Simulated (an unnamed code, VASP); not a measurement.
## Two plane-wave programs on TiGa36N36Cl4

```
Ga N Ti Cl
1.0
     9.56700    0.00000    0.00000
     0.00000   10.37000    0.00000
     0.00000    0.00000   21.94410
Ga N Ti Cl
36 36 1 4
Cartesian
  1.5945 0.0000 2.5000
  0.0000 2.5925 3.4206
  0.0020 0.0667 5.3003
  1.6061 2.6691 6.1896
  1.5565 0.0625 8.0940
  0.0122 2.7981 8.7217
  1.5945 5.1850 2.5000
  0.0000 7.7775 3.4206
  -0.0011 5.2518 5.2942
  1.6065 7.8391 6.1847
  1.5975 5.2212 8.1176
  0.0004 7.9769 8.7205
  4.7835 0.0000 2.5000
  3.1890 2.5925 3.4206
  3.1892 0.0776 5.2814
  4.7720 2.6687 6.1904
  4.8217 0.0618 8.0955
  3.1889 2.7923 8.8954
  4.7835 5.1850 2.5000
  3.1890 7.7775 3.4206
  3.1892 5.2486 5.2937
  4.7719 7.8394 6.1843
  4.7808 5.2214 8.1175
  3.1893 7.7893 8.9248
  7.9725 0.0000 2.5000
  6.3780 2.5925 3.4206
  6.3764 0.0666 5.3006
  7.9726 2.6634 6.1727
  7.9728 0.0442 8.1377
  6.3663 2.7988 8.7220
  7.9725 5.1850 2.5000
  6.3780 7.7775 3.4206
  6.3794 5.2516 5.2944
  7.9729 7.8471 6.1720
  7.9731 5.2138 8.1353
  6.3788 7.9759 8.7194
  1.5945 1.9547 2.5000
  0.0000 4.5472 3.4206
  0.0066 2.0033 5.3302
  1.5926 4.6127 6.1762
  1.6166 1.9900 8.0826
  0.0059 4.6083 8.9382
  1.5945 7.1397 2.5000
  0.0000 9.7322 3.4206
  0.0045 7.1957 5.3286
  1.6174 9.7921 6.2089
  1.6014 7.1925 8.0743
  0.0063 9.7883 8.9367
  4.7835 1.9547 2.5000
  3.1890 4.5472 3.4206
  3.1892 2.0084 5.3199
  4.7857 4.6123 6.1763
  4.7616 1.9897 8.0852
  3.1894 4.6372 8.9133
  4.7835 7.1397 2.5000
  3.1890 9.7322 3.4206
  3.1892 7.1897 5.3189
  4.7608 9.7925 6.2095
  4.7771 7.1926 8.0735
  3.1883 9.7908 9.1236
  7.9725 1.9547 2.5000
  6.3780 4.5472 3.4206
  6.3715 2.0034 5.3305
  7.9727 4.6091 6.1829
  7.9725 1.9866 8.0960
  6.3727 4.6091 8.9379
  7.9725 7.1397 2.5000
  6.3780 9.7322 3.4206
  6.3741 7.1956 5.3287
  7.9728 9.7936 6.1904
  7.9734 7.1650 8.0921
  6.3728 9.7872 8.9358
  3.1851 9.9414 11.0167
  1.2567 9.8985 12.1131
  3.1950 7.4021 11.1592
  3.1798 1.9937 11.1031
  5.1156 -0.4633 12.1063
```

Alike in both runs: task single point; functional PBE; dispersion D4; k mesh 1 × 1 × 1; occupations gaussian, width 0.03 eV; no spin polarisation.

|  | VASP | unnamed code |
| --- | --- | --- |
| version | VASP 6.6.1 | unnamed code |
| potentials or method | VASP PAW PBE potentials, release 64 (Ga_d, N, Ti_sv, Cl) | scalar-relativistic, plane waves, PAW |
| plane-wave cutoff (eV) | 520 | 420 |
| valence electrons in the cell | 688 | 688 |

VASP gave:

| Quantity | Value |
| --- | --- |
| rms of the force components (eV/Å) | 0.505 |

What did the unnamed code give for the same quantities?

rms of the force components (eV/Å): 0.506.

The k mesh is coarse, so the values compare programs but aren't converged.

How long it took:

- unnamed code: 25 s of wall time on 8 threads of an Intel Xeon at 2.5 GHz (Skylake/Cascade Lake), started by `dft run input.yaml --threads 8 --pin off --max-ram 15360MiB --backend cpu --events-out ev --progress --plain --runs-dir out`.

Each run was timed once on a shared host, so it is rough. A time includes anything else that the run computed. The unnamed code was a development build. These times show the scale of the cost.
